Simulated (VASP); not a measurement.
# Mg2Cd3Te (P6/mmm) in VASP: single point with PBE

Aim: the single point of Mg2Cd3Te with PBE.

All numbers are computed with VASP 6.6.1; they aren't measurements. Logs are shortened: lines on timing, memory, paths and dates and some standing lists are left out, and cuts for length are marked.

## (1) The cell of the first run

The structure is hexagonal, space group P6/mmm (No. 191). Conventional cell: a = 5.928 Å, b = 5.928 Å, c = 5.108 Å, α = 90.00°, β = 90.00°, γ = 120.00°. Mg (site symmetry -6m2) has 6 Cd at 3.07 Å and 3 Te at 3.42 Å and 3 Mg at 3.42 Å within 4.0 Å. Within 4.0 Å of Cd (site symmetry mmm) lie 4 Cd at 2.96 Å and 4 Mg at 3.07 Å and 4 Te at 3.91 Å. Te (site symmetry 6/mmm) has 6 Mg at 3.42 Å and 12 Cd at 3.91 Å within 4.5 Å.

## (2) Single point, PBE

INCAR reads:

```
PREC     = Accurate       # precision mode
ENCUT    = 600            # plane-wave cutoff, eV
EDIFF    = 1E-6           # SCF threshold, eV
ISMEAR   = 0              # smearing method
SIGMA    = 0.1            # smearing width, eV
LREAL    = F              # projectors in reciprocal space
LASPH    = T              # aspherical terms in the spheres
NELM     = 120            # most SCF steps
ALGO     = Normal         # electronic algorithm
ISIF     = 2              # what is computed and relaxed
LWAVE    = F              # write WAVECAR
LCHARG   = T              # write CHGCAR
GGA      = PE             # functional
LELF     = T              # ELF
LVHAR    = T            
NBANDS   = 32             # bands
GGA_COMPAT= F
```

KPOINTS reads:

```
regular mesh
0
Gamma
  6 6 8
```

POSCAR reads:

```
Mg2Cd3Te
1.0
    5.9279364360      0.0000000000      0.0000000000
   -2.9639682180      5.1337435456      0.0000000000
    0.0000000000      0.0000000000      5.1075702562
Mg Cd Te
2 3 1
Direct
    0.3333333333      0.6666666667      0.0000000000
    0.6666666667      0.3333333333      0.0000000000
    0.5000000000      0.0000000000      0.5000000000
    0.0000000000      0.5000000000      0.5000000000
    0.5000000000      0.5000000000      0.5000000000
    0.0000000000      0.0000000000      0.0000000000
```

Potentials or basis: VASP PAW PBE potentials, release 64 (Mg, Cd, Te).

Run with:

```console
cat potpaw_PBE.64/Mg/POTCAR potpaw_PBE.64/Cd/POTCAR potpaw_PBE.64/Te/POTCAR > POTCAR
mpirun -np 1 vasp_std > vasp.out
```

OUTCAR:

```text
PREC = Accurate
   ENCUT = 600
   EDIFF = 1E-6
   ISMEAR = 0
   LREAL = F
   LASPH = T
   NELM = 120
   ISIF = 2
   GGA = PE

 ion  position               nearest neighbor table
   1  0.333  0.667  0.000-   4 3.07   4 3.07   3 3.07   3 3.07   5 3.07   5 3.07   6 3.42   2 3.42
                             2 3.42   6 3.42   6 3.42   2 3.42
   2  0.667  0.333  0.000-   4 3.07   4 3.07   3 3.07   3 3.07   5 3.07   5 3.07   6 3.42   1 3.42
                             1 3.42   6 3.42   6 3.42   1 3.42
   3  0.500  0.000  0.500-   4 2.96   5 2.96   5 2.96   4 2.96   1 3.07   2 3.07   1 3.07   2 3.07

   4  0.000  0.500  0.500-   5 2.96   5 2.96   3 2.96   3 2.96   1 3.07   2 3.07   1 3.07   2 3.07

   5  0.500  0.500  0.500-   4 2.96   4 2.96   3 2.96   3 2.96   1 3.07   2 3.07   1 3.07   2 3.07

   6  0.000  0.000  0.000-   1 3.42   2 3.42   2 3.42   1 3.42   2 3.42   1 3.42

  LATTYP: Found a hexagonal cell.
 ALAT       =     5.9279364360
 C/A-ratio  =     0.8616101592

  Lattice vectors:

 A1 = (   5.9279364360,   0.0000000000,   0.0000000000)
 A2 = (  -2.9639682180,   5.1337435456,   0.0000000000)
 A3 = (   0.0000000000,   0.0000000000,   5.1075702562)

Analysis of symmetry for initial positions (statically):
=====================================================================
 Subroutine PRICEL returns:
 Original cell was already a primitive cell.

 Routine SETGRP: Setting up the symmetry group for a
 hexagonal supercell.

 Subroutine GETGRP returns: Found 24 space group operations
 (whereof 24 operations were pure point group operations)
 out of a pool of 24 trial point group operations.

The static configuration has the point symmetry D_6h.

Analysis of symmetry for dynamics (positions and initial velocities):
=====================================================================
 Subroutine PRICEL returns:
 Original cell was already a primitive cell.

 Routine SETGRP: Setting up the symmetry group for a
 hexagonal supercell.

 Subroutine GETGRP returns: Found 24 space group operations
 (whereof 24 operations were pure point group operations)
 out of a pool of 24 trial point group operations.

The dynamic configuration has the point symmetry D_6h.

 Subroutine INISYM returns: Found 24 space group operations
 (whereof 24 operations are pure point group operations),
 and found     1 'primitive' translations

----------------------------------------------------------------------------------------

                                     Primitive cell

  volume of cell :     155.4362

  direct lattice vectors                    reciprocal lattice vectors
     5.927936436  0.000000000  0.000000000     0.168692767  0.097394814  0.000000000
    -2.963968218  5.133743546  0.000000000     0.000000000  0.194789629  0.000000000
     0.000000000  0.000000000  5.107570256     0.000000000  0.000000000  0.195787811

  length of vectors
     5.927936436  5.927936436  5.107570256     0.194789629  0.194789629  0.195787811

  position of ions in fractional coordinates (direct lattice)
     0.333333333  0.666666667  0.000000000
     0.666666667  0.333333333  0.000000000
     0.500000000  0.000000000  0.500000000
     0.000000000  0.500000000  0.500000000
     0.500000000  0.500000000  0.500000000
     0.000000000  0.000000000  0.000000000

  ion indices of the primitive-cell ions
   primitive index   ion index
                 1           1
                 2           2
                 3           3
                 4           4
                 5           5
                 6           6

----------------------------------------------------------------------------------------

 KPOINTS: regular mesh

Automatic generation of k-mesh.
 Grid dimensions read from file:
 generate k-points for:    6    6    8

 Generating k-lattice:

  Cartesian coordinates                     Fractional coordinates (reciprocal lattice)
     0.028115461  0.016232469  0.000000000     0.166666667  0.000000000  0.000000000
     0.000000000  0.032464938  0.000000000     0.000000000  0.166666667  0.000000000
     0.000000000  0.000000000  0.024473476     0.000000000  0.000000000  0.125000000

  Length of vectors
     0.032464938  0.032464938  0.024473476

  Shift w.r.t. Gamma in fractional coordinates (k-lattice)
     0.000000000  0.000000000  0.000000000

 Subroutine IBZKPT returns following result:
 ===========================================

 Found     35 irreducible k-points:

 Following reciprocal coordinates:
            Coordinates               Weight
  0.000000  0.000000  0.000000      1.000000
  0.166667  0.000000  0.000000      6.000000
  0.333333 -0.000000  0.000000      6.000000
  0.500000  0.000000  0.000000      3.000000
  0.166667  0.166667  0.000000      6.000000
  0.333333  0.166667  0.000000     12.000000
[... 16 lines left out ...]
  0.166667  0.000000  0.375000     12.000000
  0.333333 -0.000000  0.375000     12.000000
 [... further k-points ...]
   k-points           NKPTS =     35   k-points in BZ     NKDIM =     35   number of bands    NBANDS=     32
   number of dos      NEDOS =    301   number of ions     NIONS =      6
   total plane-waves  NPLWV =  96768
   dimension x,y,z NGX =    48 NGY =   48 NGZ =   42
   dimension x,y,z NGXF=    96 NGYF=   96 NGZF=   84
   ions per type =               2   3   1
   NGX,Y,Z   is equivalent  to a cutoff of  13.46, 13.46, 13.67 a.u.
   NGXF,Y,Z  is equivalent  to a cutoff of  26.92, 26.92, 27.34 a.u.
 SYSTEM =  unknown system
   PREC   = accura    normal or accurate (medium, high low for compatibility)
   ISTART =      0    job   : 0-new  1-cont  2-samecut
   ICHARG =      2    charge: 1-file 2-atom 10-const
   ISPIN  =      1    spin polarized calculation?
   LNONCOLLINEAR =      F non collinear calculations
   LSORBIT =      F    spin-orbit coupling
   LASPH  =      T    aspherical Exc in radial PAW
   ENCUT  =  600.0 eV  44.10 Ry    6.64 a.u.  11.84 11.84 10.20*2*pi/ulx,y,z
   NELM   =    120;   NELMIN=  2; NELMDL= -5     # of ELM steps
   EDIFF  = 0.1E-05   stopping-criterion for ELM
   LREAL  =      F    real-space projection
   EDIFFG = 0.1E-04   stopping-criterion for IOM
   NSW    =      0    number of steps for IOM
   IBRION =     -1    ionic relax: 0-MD 1-quasi-New 2-CG
   NFREE  =      0    steps in history (QN), initial steepest desc. (CG)
   ISIF   =      2    stress and relaxation
   ISYM   =      2    0-nonsym 1-usesym 2-fastsym
   POTIM  = 0.5000    time-step for ionic-motion
   TEBEG  =    0.0;   TEEND  =   0.0 temperature during run
   PSTRESS=    0.0 pullay stress
   NELECT =      46.0000    total number of electrons
   NUPDOWN=      -1.0000    fix difference up-down
   EMIN   =  10.00;   EMAX   =-10.00  energy-range for DOS
   EFERMI =   0.00;   METHOD = LEGACY
   ISMEAR =     0;   SIGMA  =   0.10  broadening in eV -4-tet -1-fermi 0-gaus
   EFERMI_NEDOS =   21; number of points for ismear=-14 and -15
   IALGO  =     38    algorithm
   IMIX   =      4    mixing-type and parameters
     AMIX     =   0.40;   BMIX     =  1.00
     AMIX_MAG =   1.60;   BMIX_MAG =  1.00
  volume/ion in A,a.u.               =      25.91       174.82
  Fermi-wavevector in a.u.,A,eV,Ry     =   1.090963  2.061621 16.193663  1.190201
  Thomas-Fermi vector in A             =   2.227199
   LORBIT       =      0    0 simple, 1 ext, 2 COOP (PROOUT), +10 PAW based schemes
   GGA     = PE    functional components
   LHFCALC =     F    Hartree Fock is set to
   AEXX    =    0.0000 exact exchange contribution
   IVDW    =     0    specifies the selected vdW correction
   LEPSILON=     F    determine dielectric tensor
   LRPA    =     F    only Hartree local field effects (RPA)
 non-spin polarized calculation
 Gauss-broadening in eV      SIGMA  =   0.10
  energy-cutoff  :      600.00
  volume of cell :      155.44
 maximum number of plane-waves:      5220
 NGX is ok and might be reduce to    48

 number of electron      45.9999990 magnetization

 Free energy of the ion-electron system (eV)
  ---------------------------------------------------
  ext. energy  EPLUGINS =         0.00000000
  ---------------------------------------------------
  free energy    TOTEN  =        -8.23246561 eV

  energy without entropy =       -8.20381106  energy(sigma->0) =       -8.21813834

 E-fermi :   3.1087     XC(G=0):  -9.4341

 val. band max:        3.0926697842   @ k =   0.3333  -0.0000   0.3750
 cond. band min:       3.1216513744   @ k =   0.3333  -0.0000   0.2500
 fundamental gap:      0.0289815901
 Fermi energy:         3.1087282054

 k-point     1 :       0.0000    0.0000    0.0000
  band No.  band energies     occupation
      1      -7.9759      2.00000
      2      -6.7785      2.00000
      3      -6.3969      2.00000
      4      -6.3969      2.00000
      5      -6.3596      2.00000
      6      -6.0551      2.00000
[... 24 lines left out ...]
     31       7.8825      0.00000
     32       7.8825      0.00000

 k-point     2 :       0.1667    0.0000    0.0000
  band No.  band energies     occupation
      1      -7.9385      2.00000
      2      -6.7018      2.00000
      3      -6.3785      2.00000
      4      -6.3213      2.00000
      5      -6.3200      2.00000
      6      -6.0328      2.00000
[... 24 lines left out ...]
     31       8.2995      0.00000
     32       8.7499      0.00000

 k-point     3 :       0.3333   -0.0000    0.0000
  band No.  band energies     occupation
      1      -7.8602      2.00000
      2      -6.5400      2.00000
      3      -6.2949      2.00000
      4      -6.2264      2.00000
      5      -6.1082      2.00000
      6      -5.9700      2.00000
[... 24 lines left out ...]
     31       8.0975      0.00000
     32       8.1032      0.00000

 k-point     4 :       0.5000    0.0000    0.0000
  band No.  band energies     occupation
      1      -7.8190      2.00000
      2      -6.4773      2.00000
      3      -6.1627      2.00000
      4      -6.1423      2.00000
      5      -5.8984      2.00000
      6      -5.8941      2.00000
[... 654 lines left out ...]
     31      10.5574      0.00000
     32      10.7362      0.00000

 k-point    23 :       0.1667    0.0000    0.3750
  band No.  band energies     occupation
      1      -7.8247      2.00000
      2      -6.6984      2.00000
      3      -6.3775      2.00000
      4      -6.3556      2.00000
      5      -6.3189      2.00000
      6      -5.9882      2.00000
[... 24 lines left out ...]
     31       9.4211      0.00000
     32       9.9764      0.00000

 k-point    24 :       0.3333   -0.0000    0.3750
  band No.  band energies     occupation
      1      -7.7934      2.00000
      2      -6.5383      2.00000
      3      -6.2940      2.00000
      4      -6.2590      2.00000
      5      -6.1062      2.00000
      6      -5.9307      2.00000
[... 24 lines left out ...]
     31       8.4765      0.00000
     32       8.7025      0.00000

 [... further k-points ...]
[... 5 lines left out ...]
  --------------------------------------------------------------------------------------
  -------------------------------------------------------------------------------------
  Total        0.0229529      0.0229529     -0.0780928      0.0000000     -0.0000000      0.0000000
  in kB        0.2365902      0.2365902     -0.8049513      0.0000000     -0.0000000      0.0000000
  external PRESSURE =      -0.1105903 kB  Pullay stress =       0.0000000 kB

 VOLUME and BASIS-vectors are now :
 -----------------------------------------------------------------------------
  energy-cutoff  :      600.00
  volume of cell :      155.44
      direct lattice vectors                 reciprocal lattice vectors
     5.927936436  0.000000000  0.000000000     0.168692767  0.097394814  0.000000000
    -2.963968218  5.133743546  0.000000000     0.000000000  0.194789629  0.000000000
     0.000000000  0.000000000  5.107570256     0.000000000  0.000000000  0.195787811

 POSITION                                       TOTAL-FORCE (eV/Angst)
 -----------------------------------------------------------------------------------
     -0.00000      3.42250      0.00000         0.000000      0.000000      0.000000
      2.96397      1.71125      0.00000        -0.000000      0.000000      0.000000
      2.96397      0.00000      2.55379         0.000000      0.000000      0.000000
     -1.48198      2.56687      2.55379         0.000000      0.000000      0.000000
      1.48198      2.56687      2.55379         0.000000      0.000000      0.000000
      0.00000      0.00000      0.00000         0.000000      0.000000      0.000000
 -----------------------------------------------------------------------------------
    total drift:                                0.000000     -0.000000     -0.000000

  FREE ENERGIE OF THE ION-ELECTRON SYSTEM (eV)
  ---------------------------------------------------
  free  energy   TOTEN  =        -8.2324656097 eV

  energy  without entropy=       -8.2038110613  energy(sigma->0) =       -8.21813834
```

It took 3.2 min on 1 thread of Intel Xeon 8481C, shared host; peak memory 0.43 GiB.

What came out:

```yaml
Free_energy: -8.2325 eV
Pressure: 0.0 GPa
Band_gap_on_the_k_mesh: zero (bands 23 and 24 overlap by 0.97 eV)
```

Stress tensor (GPa, compression positive):
```
 0.02  0.00  0.00
 0.00  0.02  0.00
 0.00  0.00 -0.08
```

Levels at points of the mesh, in eV from the Fermi level:
```tsv
k point	band 20	band 21	band 22	band 23	band 24	band 25	band 26	band 27
(0.00, 0.00, 0.00)	-2.63	-2.43	-1.38	-1.38	0.19	0.59	2.42	2.42
(0.50, 0.00, 0.00)	-1.74	-1.56	-0.32	-0.29	0.14	1.61	1.61	2.43
(0.00, 0.00, 0.50)	-2.45	-1.75	-1.09	-0.26	-0.26	-0.04	-0.04	0.59
(0.50, 0.00, 0.50)	-3.04	-2.22	-2.18	-1.32	0.69	1.82	1.93	3.39
```

Caveat: spin-orbit coupling is left out, which moves the levels of the heavy elements.

The gap in the log of VASP goes by the Fermi energy; the results here count the filled bands.